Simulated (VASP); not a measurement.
Set up this calculation in VASP 6.6.1, as the native input.

```yaml
Task: single point
Functional: PBE
Dispersion: D3(BJ)
Potentials_or_basis: VASP PAW PBE potentials, release 64 (Ta_pv, O)
Cutoff: 520 eV
k_mesh: 9 × 9 × 1
Occupations: gaussian, width 0.1 eV
Spin: collinear spin
Starting_moments: "[0.0, 0.0, 0.0, 2.0] μB"
Dipole_correction: yes
Further_INCAR_settings: ALGO = Normal; EDIFF = 1e-06; NBANDS = 26; NELMDL = -8
```

The structure of TaO3 lies in POSCAR:

```
TaO3
1.0
    3.0283507987      0.0000000000      0.0000000000
   -1.5141753994      2.6226287233      0.0000000000
    0.0000000000      0.0000000000     19.2525760668
Ta O
1 3
Direct
    0.0000000000      0.0000000000      0.2662650450
    0.3333333333      0.6666666667      0.3247656856
    0.6666666667      0.3333333333      0.2077644044
    1.1111111111     -0.1111111111      0.4478660953
```

One way to write it, as run:

INCAR

```
  ALGO = Normal
  DIPOL = 0.5 0.5 0.312
  EDIFF = 1E-6
  ENCUT = 520
  GGA = PE
  GGA_COMPAT = F
  IDIPOL = 3
  ISIF = 2
  ISMEAR = 0
  ISPIN = 2
  IVDW = 12
  LASPH = T
  LCHARG = F
  LDIPOL = T
  LMAXMIX = 4
  LORBIT = 11
  LREAL = F
  LWAVE = F
  MAGMOM = 0 0 0 2
  NBANDS = 26
  NELM = 200
  NELMDL = -8
  PREC = Accurate
  SIGMA = 0.1
```

KPOINTS

```
k-points
0
Gamma
  9 9 1
```

Potentials or basis: VASP PAW PBE potentials, release 64 (Ta_pv, O).

Command:

```sh
$ cat potpaw_PBE.64/Ta_pv/POTCAR potpaw_PBE.64/O/POTCAR > POTCAR
$ mpirun -np 1 vasp_std > vasp.out
```

Results of the run:

```json
{
  "Largest force": "0.607 eV/Å",
  "Net moment": "1.88 μB per cell",
  "Site moments": "Ta -0.03; O +0.01, -0.00, +1.55 μB",
  "Valence electrons inside the program's atomic spheres": "Ta 8.82; O 5.01, 5.03, 4.55",
  "Dispersion energy per atom": "-0.128 eV"
}
```

It took 12 min on 1 thread of Oxide Virtual Turin-like Processor (shared host), peak memory 0.39 GiB.
